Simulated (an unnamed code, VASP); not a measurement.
**GeSb4Te4: VASP beside the unnamed code**

```xyz
9
Lattice="3.9836 0.0000 0.0000 -1.9918 3.4499 0.0000 0.0000 0.0000 18.3546" Properties=species:S:1:pos:R:3 pbc="T T T"
Ge    0.0000    0.0000    0.0000
Sb    0.0000    2.2999    9.9867
Sb    1.9918    1.1500    8.3679
Sb    1.9918    1.1500   14.5142
Sb    0.0000    2.2999    3.8404
Te    0.0000    2.2999   16.6020
Te    1.9918    1.1500    1.7525
Te    0.0000    0.0000   12.7374
Te    0.0000    0.0000    5.6171
```

Change from the starting cell: strain -0.080 along x and y, +0.040 along z, atoms carried along.

Alike in both runs: task single point; functional PBE; k mesh 12 × 12 × 2; occupations gaussian, width 0.03 eV; no spin polarisation.

|  | VASP | unnamed code |
| --- | --- | --- |
| version | VASP 6.6.1 | unnamed code |
| potentials or method | VASP PAW PBE potentials, release 64 (Ge_d, Sb, Te) | scalar-relativistic, plane waves, PAW |
| plane-wave cutoff (eV) | 520 | 420 |
| valence electrons in the cell | 58 | 138 |

```csv
,VASP,unnamed code,unnamed code less VASP
gap on the k mesh at the Fermi level (eV),none,none,-
pressure (GPa),7.8,7.7,-0.06
"traceless stress, the component that is largest in VASP (GPa)",-2.68,-2.73,-0.059
rms of the force components (eV/Å),0.296,0.267,-0.0299
```

Atom by atom the forces differ by 0.032 eV/Å (rms over components). A gap of «none» marks a metal or a gap that the smearing closes. With one functional, cell and mesh, what is left measures potentials, basis and numerics. VASP's potentials hold 58 valence electrons a cell and the unnamed code's 138, so a difference there can come from the potentials and not from the codes.

Spin-orbit coupling is off throughout.

How long it took:

|  | VASP | unnamed code |
| --- | --- | --- |
| wall time | not given | 36 s |
| run on | 1 core | 2 threads |
| processor | Intel Xeon Platinum 8259CL (Skylake/Cascade Lake) | Arm Neoverse V2 |
| launch command | `mpirun -np 1 vasp_std > vasp.out` | `dft run input.yaml --threads 2 --pin off --max-ram 5120MiB --backend cpu --events-out ev --progress --plain --runs-dir out` |

Each time is that of a single run on a shared host, so it is rough. A time includes anything else that the run computed. The unnamed code was a development build. These times show the scale of the cost.
